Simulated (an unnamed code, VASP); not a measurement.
SiO2: VASP beside the unnamed code

File POSCAR:

```
SiO2
1.0
    0.0000000000      4.8670830124      6.8473074677
    2.3784809068      0.0000000000      6.8473074677
    2.3784809068      4.8670830124      0.0000000000
Si O
4 8
Direct
    0.5635761894      0.5635761894      0.9364238106
    0.3135761894      0.3135761894      0.6864238106
    0.6864238106      0.6864238106      0.3135761894
    0.9364238106      0.9364238106      0.5635761894
    0.6250000000      0.1250000000      0.6250000000
    0.6250000000      0.6250000000      0.1250000000
    0.6250000000      0.6250000000      0.6250000000
    0.1250000000      0.6250000000      0.6250000000
    0.1810780423      0.8189219577      0.1810780423
    0.8189219577      0.1810780423      0.8189219577
    0.4310780423      0.0689219577      0.4310780423
    0.0689219577      0.4310780423      0.0689219577
```

File INCAR.step1:

```
SYSTEM = SiO2
ALGO = Normal
EDIFF = 1E-4
ENCUT = 520
GGA = PE
ISMEAR = 0
LASPH = .TRUE.
LCHARG = .FALSE.
LREAL = .FALSE.
LWAVE = .TRUE.
NBANDS = 44
NELM = 60
PREC = Accurate
SIGMA = 0.02
```

Contents of INCAR.step2:

```
SYSTEM = SiO2
ALGO = Normal
EDIFF = 1E-7
ENCUT = 520
ISIF = 2
ISMEAR = 0
ISTART = 1
LASPH = .TRUE.
LCHARG = .FALSE.
LMIXTAU = .TRUE.
LREAL = .FALSE.
LWAVE = .FALSE.
METAGGA = R2SCAN
NBANDS = 44
NELM = 60
PREC = Accurate
SIGMA = 0.02
```

File KPOINTS:

```
k-points
0
G
  6 6 6
  0 0 0
```

Input for the unnamed code:

```yaml
crystal:
  lattice:
    - [0.0, 4.8670830124, 6.8473074677]
    - [2.3784809068, 0.0, 6.8473074677]
    - [2.3784809068, 4.8670830124, 0.0]
  atoms:
    - { symbol: Si, position: [0.5635761894, 0.5635761894, 0.9364238106] }
    - { symbol: Si, position: [0.3135761894, 0.3135761894, 0.6864238106] }
    - { symbol: Si, position: [0.6864238106, 0.6864238106, 0.3135761894] }
    - { symbol: Si, position: [0.9364238106, 0.9364238106, 0.5635761894] }
    - { symbol: O, position: [0.625, 0.125, 0.625] }
    - { symbol: O, position: [0.625, 0.625, 0.125] }
    - { symbol: O, position: [0.625, 0.625, 0.625] }
    - { symbol: O, position: [0.125, 0.625, 0.625] }
    - { symbol: O, position: [0.1810780423, 0.8189219577, 0.1810780423] }
    - { symbol: O, position: [0.8189219577, 0.1810780423, 0.8189219577] }
    - { symbol: O, position: [0.4310780423, 0.0689219577, 0.4310780423] }
    - { symbol: O, position: [0.0689219577, 0.4310780423, 0.0689219577] }
basis:
  ecutwfc: 500
kpoints:
  mp_grid: { grid: [6, 6, 6] }
hamiltonian:
  xc: r2scan
scf:
  occupations: { method: gaussian, width: 0.02 }
output:
  forces: true
  stress: true
  eigenvalues: true
```

Alike in both runs: task single point; functional r2SCAN; k mesh 6 × 6 × 6; occupations gaussian, width 0.02 eV; no spin polarisation.

|  | VASP | unnamed code |
| --- | --- | --- |
| version | VASP 6.6.1 | unnamed code |
| potentials or method | VASP PAW PBE potentials, release 64 (Si, O) | scalar-relativistic, plane waves, PAW |
| plane-wave cutoff (eV) | 520 | 500 |
| valence electrons in the cell | 64 | 64 |

The unnamed code gave:

- gap on the k mesh at the Fermi level (eV): 6.46
- least direct gap on the mesh (eV): 6.46
- pressure (GPa): 2.7
- traceless stress, the component that is largest in VASP (GPa): 3.96
- rms of the force components (eV/Å): 0.173

Q: What did VASP give for the same quantities?

A: gap on the k mesh at the Fermi level (eV): 6.46; least direct gap on the mesh (eV): 6.46; pressure (GPa): 2.9; traceless stress, the component that is largest in VASP (GPa): 3.96; rms of the force components (eV/Å): 0.164.

VASP's potentials were made for PBE, not for r2SCAN. Atom by atom the forces differ by 0.017 eV/Å (rms over components).

Time and hardware:

- unnamed code: 18 s of wall time on 2 threads of an Intel Xeon 6975P-C (Granite Rapids), started by `dft run input.yaml --threads 2 --pin off --max-ram 3584MiB --backend cpu --events-out ev --progress --plain --runs-dir out`.

Each run was timed once on a host shared with other jobs, which can slow it. A run may also have computed things that aren't shown. The unnamed code was a development build. These times show the scale of the cost.
